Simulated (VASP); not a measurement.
# AlP (F-43m) in VASP: a run that goes wrong, beside a sound one

Two runs on AlP: the first has a flaw, the second is sound.

Everything below comes from runs of VASP 6.6.1. Logs are shortened: lines on timing, memory, paths and dates and some standing lists are left out, and cuts for length are marked.

## (1) The cell of the first run

The structure is cubic, space group F-43m (No. 216). Conventional cell: a = 5.451 Å, b = 5.451 Å, c = 5.451 Å, α = 90.00°, β = 90.00°, γ = 90.00°. Within 3.1 Å of P (site symmetry -43m) lie 4 Al at 2.36 Å. Within 3.1 Å of Al (site symmetry -43m) lie 4 P at 2.36 Å.

## (2) A run with an altered input

Contents of INCAR:

```
METAGGA = R2SCAN ; ISMEAR = 0
SIGMA = 0.03 ; LWAVE = F
LCHARG = F ; NBANDS = 16
PREC = Accurate ; LASPH = T
LREAL = F ; ALGO = Normal
EDIFF = 1E-6 ; NELM = 72
GGA_COMPAT = F ; ENCUT = 290
EFERMI = MIDGAP ; LMIXTAU = T
ICHARG = 11
```

Contents of KPOINTS:

```
path GXWKGLUWLK,UX
8
line-mode
reciprocal
 0.0000000000  0.0000000000  0.0000000000  G
 0.5000000000  0.0000000000  0.5000000000  X

 0.5000000000  0.0000000000  0.5000000000  X
 0.5000000000  0.2500000000  0.7500000000  W

 0.5000000000  0.2500000000  0.7500000000  W
 0.3750000000  0.3750000000  0.7500000000  K

 0.3750000000  0.3750000000  0.7500000000  K
 0.0000000000  0.0000000000  0.0000000000  G

 0.0000000000  0.0000000000  0.0000000000  G
 0.5000000000  0.5000000000  0.5000000000  L

 0.5000000000  0.5000000000  0.5000000000  L
 0.6250000000  0.2500000000  0.6250000000  U

 0.6250000000  0.2500000000  0.6250000000  U
 0.5000000000  0.2500000000  0.7500000000  W

 0.5000000000  0.2500000000  0.7500000000  W
 0.5000000000  0.5000000000  0.5000000000  L

 0.5000000000  0.5000000000  0.5000000000  L
 0.3750000000  0.3750000000  0.7500000000  K

 0.6250000000  0.2500000000  0.6250000000  U
 0.5000000000  0.0000000000  0.5000000000  X
```

Contents of POSCAR:

```
AlP
1.0
    0.0000000000      2.7255000000      2.7255000000
    2.7255000000      0.0000000000      2.7255000000
    2.7255000000      2.7255000000      0.0000000000
P Al
1 1
Direct
    0.7500000000      0.7500000000      0.7500000000
    0.0000000000      0.0000000000      0.0000000000
```

Potentials or basis: VASP PAW PBE potentials, release 64 (P, Al).

Launch:

```
$ cat potpaw_PBE.64/P/POTCAR potpaw_PBE.64/Al/POTCAR > POTCAR
$ mpirun -np 1 vasp_std > vasp.out
```

OUTCAR:

```text
METAGGA = R2SCAN
   ISMEAR = 0
   PREC = Accurate
   LASPH = T
   LREAL = F
   EDIFF = 1E-6
   NELM = 72
   ENCUT = 290
   EFERMI = MIDGAP
   ICHARG = 11
[... 26 lines left out ...]
   LASPH  =      T    aspherical Exc in radial PAW
   ENCUT  =  290.0 eV  21.31 Ry    4.62 a.u.   5.35  5.35  5.35*2*pi/ulx,y,z
   NELM   =     72;   NELMIN=  2; NELMDL= -5     # of ELM steps
   EDIFF  = 0.1E-05   stopping-criterion for ELM
   LREAL  =      F    real-space projection
   EDIFFG = 0.1E-04   stopping-criterion for IOM
   NSW    =      0    number of steps for IOM
   IBRION =     -1    ionic relax: 0-MD 1-quasi-New 2-CG
   NFREE  =      0    steps in history (QN), initial steepest desc. (CG)
   ISIF   =      2    stress and relaxation
[... 23 lines left out ...]
   IVDW    =     0    specifies the selected vdW correction
   LEPSILON=     F    determine dielectric tensor
   LRPA    =     F    only Hartree local field effects (RPA)

   CSHIFT  =0.1000    complex shift for real part using Kramers Kronig

   OMEGAMAX=  -1.0    maximum frequency
 non-spin polarized calculation
 Gauss-broadening in eV      SIGMA  =   0.03
  energy-cutoff  :      290.00
  volume of cell :       40.49
 maximum number of plane-waves:       465
 NGX is ok and might be reduce to    24
```

On the terminal:

```text
POSCAR found type information on POSCAR P Al
 POSCAR found :  2 types and       2 ions
[... 34 lines left out ...]

1
```

Run time: 0.5 s. Hardware: 1 thread of Intel Xeon 6975P-C (Granite Rapids), shared host.

The input was rejected before any iteration. The input was made wrong on purpose: fixed density asked without a density file.

## (3) Band structure, r2SCAN

INCAR, as its differences from that of step 2:

```diff
@@ -5,5 +5,4 @@
 LREAL = F ; ALGO = Normal
-EDIFF = 1E-6 ; NELM = 72
+EDIFF = 1E-6 ; NELM = 120
 GGA_COMPAT = F ; ENCUT = 290
 EFERMI = MIDGAP ; LMIXTAU = T
-ICHARG = 11
```

Contents of KPOINTS:

```
Automatic mesh
0
Gamma
  6 6 6
  0 0 0
```

Contents of KPOINTS_OPT:

```
path GXWKGLUWLK,UX
12
line-mode
reciprocal
 0.0000000000  0.0000000000  0.0000000000  G
 0.5000000000  0.0000000000  0.5000000000  X

 0.5000000000  0.0000000000  0.5000000000  X
 0.5000000000  0.2500000000  0.7500000000  W

 0.5000000000  0.2500000000  0.7500000000  W
 0.3750000000  0.3750000000  0.7500000000  K

 0.3750000000  0.3750000000  0.7500000000  K
 0.0000000000  0.0000000000  0.0000000000  G

 0.0000000000  0.0000000000  0.0000000000  G
 0.5000000000  0.5000000000  0.5000000000  L

 0.5000000000  0.5000000000  0.5000000000  L
 0.6250000000  0.2500000000  0.6250000000  U

 0.6250000000  0.2500000000  0.6250000000  U
 0.5000000000  0.2500000000  0.7500000000  W

 0.5000000000  0.2500000000  0.7500000000  W
 0.5000000000  0.5000000000  0.5000000000  L

 0.5000000000  0.5000000000  0.5000000000  L
 0.3750000000  0.3750000000  0.7500000000  K

 0.6250000000  0.2500000000  0.6250000000  U
 0.5000000000  0.0000000000  0.5000000000  X
```

POSCAR is that of step 2.

Potentials or basis: VASP PAW PBE potentials, release 64 (P, Al).

Launch:

```
$ cat potpaw_PBE.64/P/POTCAR potpaw_PBE.64/Al/POTCAR > POTCAR
$ mpirun -np 1 vasp_std > vasp.out
```

Wall time 27 s (1 thread of Intel Xeon 6975P-C (Granite Rapids), shared host); peak memory 0.14 GiB.

The run converged. Its results:

| Quantity | Value |
| --- | --- |
| Free energy | -17.1960 eV |
| Band gap on the k mesh | 1.90 eV (least direct gap 4.05 eV) |
| Band gap along the path | 1.90 eV (least direct gap 4.05 eV) |

Levels at the corners of the path, in eV from the valence-band top:
```tsv
point	band 1	band 2	band 3	band 4	band 5	band 6	band 7	band 8
Γ	-12.02	0.00	0.00	0.00	4.05	4.99	4.99	4.99
X	-9.57	-5.45	-2.19	-2.19	1.90	2.85	12.04	12.04
X	-9.57	-5.45	-2.19	-2.19	1.90	2.85	12.04	12.04
W	-9.52	-5.03	-3.29	-2.90	4.71	6.54	6.61	6.98
W	-9.52	-5.03	-3.29	-2.90	4.71	6.54	6.61	6.98
K	-9.60	-5.15	-3.54	-1.80	2.80	5.59	9.12	9.45
K	-9.60	-5.15	-3.54	-1.80	2.80	5.59	9.12	9.45
Γ	-12.02	0.00	0.00	0.00	4.05	4.99	4.99	4.99
Γ	-12.02	0.00	0.00	0.00	4.05	4.99	4.99	4.99
L	-10.26	-5.70	-0.80	-0.80	3.35	5.23	5.23	8.97
L	-10.26	-5.70	-0.80	-0.80	3.35	5.23	5.23	8.97
U	-9.60	-5.15	-3.54	-1.80	2.80	5.59	9.12	9.45
U	-9.60	-5.15	-3.54	-1.80	2.80	5.59	9.12	9.45
W	-9.52	-5.03	-3.29	-2.90	4.71	6.54	6.61	6.98
W	-9.52	-5.03	-3.29	-2.90	4.71	6.54	6.61	6.98
L	-10.26	-5.70	-0.80	-0.80	3.35	5.23	5.23	8.97
L	-10.26	-5.70	-0.80	-0.80	3.35	5.23	5.23	8.97
K	-9.60	-5.15	-3.54	-1.80	2.80	5.59	9.12	9.45
U	-9.60	-5.15	-3.54	-1.80	2.80	5.59	9.12	9.45
X	-9.57	-5.45	-2.19	-2.19	1.90	2.85	12.04	12.04
```
